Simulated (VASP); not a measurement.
# GaAs (Fm-3m) in VASP: settings compared

The runs below take GaAs through relaxation of cell and atoms, single point, with B3LYP, PBE.

Everything below comes from runs of VASP 6.6.1. Logs are shortened: lines on timing, memory, paths and dates and some standing lists are left out, and cuts for length are marked.

## Step 1: The cell of the first run

Symmetry: Fm-3m, No. 225, cubic system. Conventional cell: a = 5.392 Å, b = 5.392 Å, c = 5.392 Å, α = 90.00°, β = 90.00°, γ = 90.00°. Ga (site symmetry m-3m) has 6 As at 2.70 Å within 3.6 Å. Within 3.6 Å of As (site symmetry m-3m) lie 6 Ga at 2.70 Å.

## Step 2: Relaxation of cell and atoms, B3LYP

The input, POSCAR:

```
GaAs
1.0
    0.0000000000      2.6958900000      2.6958900000
    2.6958900000      0.0000000000      2.6958900000
    2.6958900000      2.6958900000      0.0000000000
Ga As
1 1
Direct
    0.0000000000      0.0000000000      0.0000000000
    0.5000000000      0.5000000000      0.5000000000
```

The input, INCAR.step1:

```
ALGO = Normal ; EDIFF = 1E-5
ENCUT = 600 ; GGA = PE
ISMEAR = -1 ; LASPH = T
LCHARG = F ; LREAL = F
LWAVE = T ; NBANDS = 16
NELM = 60 ; PREC = Accurate
SIGMA = 0.05
```

The input, INCAR.step2:

```
AEXX = 0.2 ; AGGAC = 0.81
AGGAX = 0.72 ; ALDAC = 0.19
ALGO = Normal ; EDIFF = 1E-6
EDIFFG = -0.01 ; ENCUT = 600
GGA = B3 ; IBRION = 2
ISIF = 3 ; ISMEAR = -1
ISTART = 1 ; LASPH = T
LCHARG = F ; LHFCALC = T
LREAL = F ; LWAVE = F
NELM = 60 ; NSW = 60
PREC = Accurate ; PRECFOCK = Normal
SIGMA = 0.05
```

The input, KPOINTS:

```
k-points
0
Gamma
  5 5 5
```

Potentials or basis: VASP PAW PBE potentials, release 64 (Ga_d, As).

Started as:

```
cat potpaw_PBE.64/Ga_d/POTCAR potpaw_PBE.64/As/POTCAR > POTCAR
cp INCAR.step1 INCAR
mpirun -np 1 vasp_std > vasp.out
cp INCAR.step2 INCAR
mpirun -np 1 vasp_std > vasp.out
```

OUTCAR:

```text
AEXX = 0.2
   EDIFF = 1E-6
   EDIFFG = -0.01
   ENCUT = 600
   GGA = B3
   IBRION = 2
   ISIF = 3
   ISMEAR = -1
   ISTART = 1
   LASPH = T
   LHFCALC = T
   LREAL = F
   NELM = 60
   NSW = 60
   PREC = Accurate
   PRECFOCK = Normal

 ion  position               nearest neighbor table
   1  0.000  0.000  0.000-   2 2.70   2 2.70   2 2.70   2 2.70   2 2.70   2 2.70
   2  0.500  0.500  0.500-   1 2.70   1 2.70   1 2.70   1 2.70   1 2.70   1 2.70

  LATTYP: Found a face centered cubic cell.
 ALAT       =     5.3917800000

  Lattice vectors:

 A1 = (   0.0000000000,   2.6958900000,   2.6958900000)
 A2 = (   2.6958900000,   0.0000000000,   2.6958900000)
 A3 = (   2.6958900000,   2.6958900000,   0.0000000000)

Analysis of symmetry for initial positions (statically):
=====================================================================
 Subroutine PRICEL returns:
 Original cell was already a primitive cell.

 Routine SETGRP: Setting up the symmetry group for a
 face centered cubic supercell.

 Subroutine GETGRP returns: Found 48 space group operations
 (whereof 48 operations were pure point group operations)
 out of a pool of 48 trial point group operations.

The static configuration has the point symmetry O_h .

Analysis of symmetry for dynamics (positions and initial velocities):
=====================================================================
 Subroutine PRICEL returns:
 Original cell was already a primitive cell.

 Routine SETGRP: Setting up the symmetry group for a
 face centered cubic supercell.

 Subroutine GETGRP returns: Found 48 space group operations
 (whereof 48 operations were pure point group operations)
 out of a pool of 48 trial point group operations.

The dynamic configuration has the point symmetry O_h .

 Subroutine INISYM returns: Found 48 space group operations
 (whereof 48 operations are pure point group operations),
 and found     1 'primitive' translations

----------------------------------------------------------------------------------------

                                     Primitive cell

  volume of cell :      39.1865

  direct lattice vectors                    reciprocal lattice vectors
     0.000000000  2.695890000  2.695890000    -0.185467508  0.185467508  0.185467508
     2.695890000  0.000000000  2.695890000     0.185467508 -0.185467508  0.185467508
     2.695890000  2.695890000  0.000000000     0.185467508  0.185467508 -0.185467508

  length of vectors
     3.812564201  3.812564201  3.812564201     0.321239147  0.321239147  0.321239147

  position of ions in fractional coordinates (direct lattice)
     0.000000000  0.000000000  0.000000000
     0.500000000  0.500000000  0.500000000

  ion indices of the primitive-cell ions
   primitive index   ion index
                 1           1
                 2           2

----------------------------------------------------------------------------------------

 KPOINTS: k-points

Automatic generation of k-mesh.
 Grid dimensions read from file:
 generate k-points for:    5    5    5

 Generating k-lattice:

  Cartesian coordinates                     Fractional coordinates (reciprocal lattice)
    -0.037093502  0.037093502  0.037093502     0.200000000  0.000000000  0.000000000
     0.037093502 -0.037093502  0.037093502     0.000000000  0.200000000  0.000000000
     0.037093502  0.037093502 -0.037093502     0.000000000  0.000000000  0.200000000

  Length of vectors
     0.064247829  0.064247829  0.064247829

  Shift w.r.t. Gamma in fractional coordinates (k-lattice)
     0.000000000  0.000000000  0.000000000

 Subroutine IBZKPT returns following result:
 ===========================================

 Found     10 irreducible k-points:

 Following reciprocal coordinates:
            Coordinates               Weight
  0.000000  0.000000  0.000000      1.000000
  0.200000  0.000000  0.000000      8.000000
  0.400000  0.000000  0.000000      8.000000
  0.200000  0.200000  0.000000      6.000000
  0.400000  0.200000  0.000000     24.000000
 -0.400000  0.200000  0.000000     24.000000
 -0.200000  0.200000  0.000000     12.000000
  0.400000  0.400000  0.000000      6.000000
 -0.400000  0.400000  0.000000     12.000000
 -0.400000  0.400000  0.200000     24.000000
   k-points           NKPTS =     10   k-points in BZ     NKDIM =    125   number of bands    NBANDS=     13
   number of dos      NEDOS =    301   number of ions     NIONS =      2
   total plane-waves  NPLWV =  27000
   dimension x,y,z NGX =    30 NGY =   30 NGZ =   30
   dimension x,y,z NGXF=    60 NGYF=   60 NGZF=   60
   ions per type =               1   1
   NGX,Y,Z   is equivalent  to a cutoff of  13.08, 13.08, 13.08 a.u.
   NGXF,Y,Z  is equivalent  to a cutoff of  26.16, 26.16, 26.16 a.u.
 SYSTEM =  unknown system
   PREC   = accura    normal or accurate (medium, high low for compatibility)
   ISTART =      1    job   : 0-new  1-cont  2-samecut
   ICHARG =      0    charge: 1-file 2-atom 10-const
   ISPIN  =      1    spin polarized calculation?
   LNONCOLLINEAR =      F non collinear calculations
   LSORBIT =      F    spin-orbit coupling
   LASPH  =      T    aspherical Exc in radial PAW
   ENCUT  =  600.0 eV  44.10 Ry    6.64 a.u.   7.61  7.61  7.61*2*pi/ulx,y,z
   NELM   =     60;   NELMIN=  2; NELMDL=  0     # of ELM steps
   EDIFF  = 0.1E-05   stopping-criterion for ELM
   LREAL  =      F    real-space projection
   EDIFFG = -.1E-01   stopping-criterion for IOM
   NSW    =     60    number of steps for IOM
   IBRION =      2    ionic relax: 0-MD 1-quasi-New 2-CG
   NFREE  =      1    steps in history (QN), initial steepest desc. (CG)
   ISIF   =      3    stress and relaxation
   ISYM   =      3    0-nonsym 1-usesym 2-fastsym
   POTIM  = 0.5000    time-step for ionic-motion
   TEBEG  =    0.0;   TEEND  =   0.0 temperature during run
   PSTRESS=    0.0 pullay stress
   NELECT =      18.0000    total number of electrons
   NUPDOWN=      -1.0000    fix difference up-down
   EMIN   =  10.00;   EMAX   =-10.00  energy-range for DOS
   EFERMI =   0.00;   METHOD = LEGACY
   ISMEAR =    -1;   SIGMA  =   0.05  broadening in eV -4-tet -1-fermi 0-gaus
   EFERMI_NEDOS =   21; number of points for ismear=-14 and -15
   IALGO  =     38    algorithm
   IMIX   =      1    mixing-type and parameters
     AMIX     =   0.40;   BMIX     =  1.00
     AMIX_MAG =   1.60;   BMIX_MAG =  1.00
  volume/ion in A,a.u.               =      19.59       132.22
  Fermi-wavevector in a.u.,A,eV,Ry     =   1.263146  2.387000 21.708605  1.595537
  Thomas-Fermi vector in A             =   2.396518
   LORBIT       =      0    0 simple, 1 ext, 2 COOP (PROOUT), +10 PAW based schemes
   GGA     = B3    functional components
   LHFCALC =     T    Hartree Fock is set to
   PRECFOCK=normal    Normal, Fast or Accurate (Low or Medium for compatibility)
   ENCUT4O =  -1.0   cutoff for four orbital integrals eV
   NKREDX  =     1    reduce k-point grid by
   NKREDY  =     1    reduce k-point grid by
   NKREDZ  =     1    reduce k-point grid by
   AEXX    =    0.2000 exact exchange contribution
   HFSCREEN=    0.0000 screening length (either q_TF or 0.3 A-1)
   HFSCREENC=   0.0000 screening length for correlation (either q_TF or 0.3 A-1)
   ENCUTFOCK=  -1.0 apply spherical cutoff to Coloumb kernel
   IVDW    =     0    specifies the selected vdW correction
   LEPSILON=     F    determine dielectric tensor
   LRPA    =     F    only Hartree local field effects (RPA)
 conjugate gradient relaxation of ions
 non-spin polarized calculation
  energy-cutoff  :      600.00
  volume of cell :       39.19
 maximum number of plane-waves:      1326
  NGX = 24; NGY = 24; NGZ = 24

--------------------------------------- Ionic step        1  -------------------------------------------

 number of electron      17.9999994 magnetization

 Free energy of the ion-electron system (eV)
  ---------------------------------------------------
  ext. energy  EPLUGINS =         0.00000000
  ---------------------------------------------------
  free energy    TOTEN  =        -7.95986171 eV

  energy without entropy =       -7.95733791  energy(sigma->0) =       -7.95859981

------------------------ aborting loop because EDIFF is reached ----------------------------------------

  FORCE on cell =-STRESS in cart. coord.  units (eV):
  Direction    XX          YY          ZZ          XY          YZ          ZX
  --------------------------------------------------------------------------------------
  -------------------------------------------------------------------------------------
  Total        0.6214290      0.6214290      0.6214290      0.0000000      0.0000000     -0.0000000
  in kB       25.4077124     25.4077124     25.4077124      0.0000000      0.0000000     -0.0000000
  external PRESSURE =      25.4077124 kB  Pullay stress =       0.0000000 kB
[... 57 lines left out ...]
  energy  without entropy=       -7.9671019128  energy(sigma->0) =       -7.96838146

--------------------------------------- Ionic step        3  -------------------------------------------

 number of electron      17.9999989 magnetization

 Free energy of the ion-electron system (eV)
  ---------------------------------------------------
  ext. energy  EPLUGINS =         0.00000000
  ---------------------------------------------------
  free energy    TOTEN  =        -7.97047696 eV

  energy without entropy =       -7.96792831  energy(sigma->0) =       -7.96920264

 E-fermi :   5.1947     XC(G=0):  -8.2575

 val. band max:        4.8605094543   @ k =   0.4000   0.0000   0.0000
 cond. band min:       5.2918895525   @ k =   0.4000   0.0000   0.0000
 fundamental gap:      0.4313800983
 Fermi energy:         5.1946769722

 k-point     1 :       0.0000    0.0000    0.0000
  band No.  band energies     occupation
      1     -12.6035      2.00000
      2     -12.6016      2.00000
      3     -12.5797      2.00000
      4     -12.5775      2.00000
      5     -12.5756      2.00000
      6      -9.3656      2.00000
      7       4.4713      2.00000
      8       4.6217      1.99998
      9       4.6322      1.99997
     10       4.6350      1.99997
     11      13.3118      0.00000
     12      13.3201      0.00000
     13      13.3221      0.00000
[... 171 lines left out ...]
  FREE ENERGIE OF THE ION-ELECTRON SYSTEM (eV)
  ---------------------------------------------------
  free  energy   TOTEN  =        -7.9704769609 eV

  energy  without entropy=       -7.9679283113  energy(sigma->0) =       -7.96920264

 reached required accuracy - stopping structural energy minimisation
```

Run time: 53 min. Hardware: 1 thread of Intel Xeon Platinum 8488C (Sapphire Rapids), shared host; peak memory 0.18 GiB.

What came out:

- Free energy: -7.9705 eV
- Relaxed volume: 20.28 Å³/atom
- Relaxed cell: a = 3.857 Å, b = 3.857 Å, c = 3.857 Å, α = 60.00°, β = 60.00°, γ = 60.00°
- Space group after relaxing (to 0.1 Å): Fm-3m (No. 225)
- Energy gained by relaxing: 5.3 meV/atom
- Ionic steps: 3
- Pressure after relaxing: 0.0 GPa
- Band gap on the k mesh: zero (bands 9 and 10 overlap by 3.44 eV)

The path:
```csv
step,energy change (eV),largest force (eV/Å),pressure (GPa),volume (Å³)
1,0.0000,0.0000,2.54,39.19
2,-0.0098,0.0000,-0.69,40.98
3,-0.0106,0.0000,0.03,40.56
```

Final structure:
```
Ga As
1.0
     0.00000    2.72712    2.72712
     2.72712    0.00000    2.72712
     2.72712    2.72712    0.00000
Ga As
1 1
Direct
  0.00000 0.00000 0.00000
  0.50000 0.50000 0.50000
```

Levels at points of the mesh, in eV from the Fermi level:
| k point | band 5 | band 6 | band 7 | band 8 | band 9 | band 10 | band 11 | band 12 | band 13 |
| --- | --- | --- | --- | --- | --- | --- | --- | --- | --- |
| (0.00, 0.00, 0.00) | -17.77 | -14.56 | -0.72 | -0.57 | -0.56 | -0.56 | 8.12 | 8.13 | 8.13 |

Caveat: the k points lie up to 0.40 Å⁻¹ apart in the final cell, too coarse for converged energies and pressures of a metal; the PAW data sets were made with another functional, which shifts forces and pressure a little.

(Continued in part 2 of 2.)

The gap in the log of VASP goes by the Fermi energy; the results here count the filled bands.